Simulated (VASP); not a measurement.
A run of VASP 6.6.1:

Contents of INCAR:

```
SYSTEM = TiBe3AlB4
  PREC = Accurate
  ENCUT = 600
  EDIFF = 1E-6
  ISMEAR = 0
  SIGMA = 0.1
  LREAL = .False.
  LASPH = .True.
  NELM = 200
  ALGO = Normal
  ISIF = 2
  LWAVE = .False.
  LCHARG = .False.
  ISPIN = 2
  MAGMOM = 0.58 0 0 0 0 0 0 0 0
  LORBIT = 11
  LMAXMIX = 4
  GGA = PE
  NBANDS = 30
  GGA_COMPAT = .False.
```

KPOINTS

```
Automatic mesh
0
Gamma
  6 6 10
  0 0 0
```

POSCAR

```
TiBe3AlB4
1.0
    6.0002617906      0.0000000000      0.0000000000
   -3.0001308953      5.1963791400      0.0000000000
    0.0000000000      0.0000000000      4.4304021296
Ti Be Al B
1 3 1 4
Direct
    0.0000000000      0.0000000000      0.5000000000
    0.5000000000      0.0000000000      0.0000000000
    0.0000000000      0.5000000000      0.0000000000
    0.5000000000      0.5000000000      0.0000000000
    0.0000000000      0.0000000000      0.0000000000
    0.3333333333      0.6666666667      0.0000000000
    0.6666666667      0.3333333333      0.0000000000
    0.3333333333      0.6666666667      0.5000000000
    0.6666666667      0.3333333333      0.5000000000
```

Potentials or basis: VASP PAW PBE potentials, release 64 (Ti_sv, Be, Al, B).

Launch:

```console
$ cat potpaw_PBE.64/Ti_sv/POTCAR potpaw_PBE.64/Be/POTCAR potpaw_PBE.64/Al/POTCAR potpaw_PBE.64/B/POTCAR > POTCAR
$ mpirun -np 1 vasp_std > vasp.out
```

Hardware: 1 thread of Intel Xeon 8259CL, on a shared host.

Problem. Estimate the wall time of this run.

Solution. It took 10 min on 1 thread of Intel Xeon 8259CL, on a shared host, peak memory 0.57 GiB. Counts: scf iterations 22, k points 42.
